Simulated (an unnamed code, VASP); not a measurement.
**W in VASP and in the unnamed code**

File INCAR:

```
ALGO = Fast
EDIFF = 1E-6
ENCUT = 520
ISIF = 2
ISMEAR = 0
LASPH = T
LCHARG = T
LELF = T
LREAL = F
LVHAR = T
LWAVE = F
NBANDS = 13
NELM = 100
PREC = Accurate
SIGMA = 0.15
```

File KPOINTS:

```
k-points
0
Gamma
  20 20 20
```

POSCAR

```
W
1.0
    0.0000000000      1.9864787842      2.2844506018
    1.9864787842      0.0000000000      2.2844506018
    1.9864787842      1.9864787842      0.0000000000
W
1
Direct
    0.0000000000      0.0000000000      0.0000000000
```

Input for the unnamed code:

```yaml
crystal:
  lattice:
    - [0.0, 1.9864787842, 2.2844506018]
    - [1.9864787842, 0.0, 2.2844506018]
    - [1.9864787842, 1.9864787842, 0.0]
  atoms:
    - { symbol: W, position: [0.0, 0.0, 0.0] }
basis:
  ecutwfc: 420
kpoints:
  mp_grid: { grid: [20, 20, 20] }
hamiltonian:
  xc: lda
  pseudopotentials: { kind: paw, paw: { folder: soft_1 } }
scf:
  occupations: { method: gaussian, width: 0.15 }
output:
  forces: true
  stress: true
  eigenvalues: true
```

Change from the starting cell: engineering shear strain xz +0.0000, normal strain along z +0.1500.

Alike in both runs: task single point; functional LDA; k mesh 20 × 20 × 20; occupations gaussian, width 0.15 eV; no spin polarisation.

|  | VASP | unnamed code |
| --- | --- | --- |
| version | VASP 6.6.1 | unnamed code |
| potentials or method | VASP PAW LDA potentials, release 64 (W_sv) | scalar-relativistic, plane waves, PAW |
| plane-wave cutoff (eV) | 520 | 420 |
| valence electrons in the cell | 14 | 14 |

|  | VASP | unnamed code | unnamed code less VASP |
| --- | --- | --- | --- |
| gap on the k mesh at the Fermi level (eV) | none | none | - |
| pressure (GPa) | -31.8 | -32.8 | -0.99 |
| traceless stress, the component that is largest in VASP (GPa) | 5.12 | 5.21 | +0.093 |

The unnamed code warns that its potentials were made for another functional, while VASP's fit it. LDA's correlation is that of Perdew and Zunger in VASP and of Perdew and Wang (1992) in the unnamed code. A gap of «none» marks a metal or a gap that the smearing closes. Both programs put the cell under strong tension, so it lies far from rest at this level.

Spin-orbit coupling is off throughout. Noted on VASP's run: the cell as given lies far from equilibrium.

Time and hardware:

|  | VASP | unnamed code |
| --- | --- | --- |
| wall time | not given | 2.2 s |
| run on | 1 core | 1 thread |
| processor | Intel Xeon 8259CL | AMD EPYC 9R45 (Zen 5) |
| launch command | `mpirun -np 1 vasp_std > vasp.out` | `dft run input.yaml --threads 1 --pin off --max-ram 2048MiB --backend cpu --events-out ev --progress --plain --runs-dir out` |

Each run was timed once on a host shared with other jobs, which can slow it. A time includes anything else that the run computed. The unnamed code was a development build.
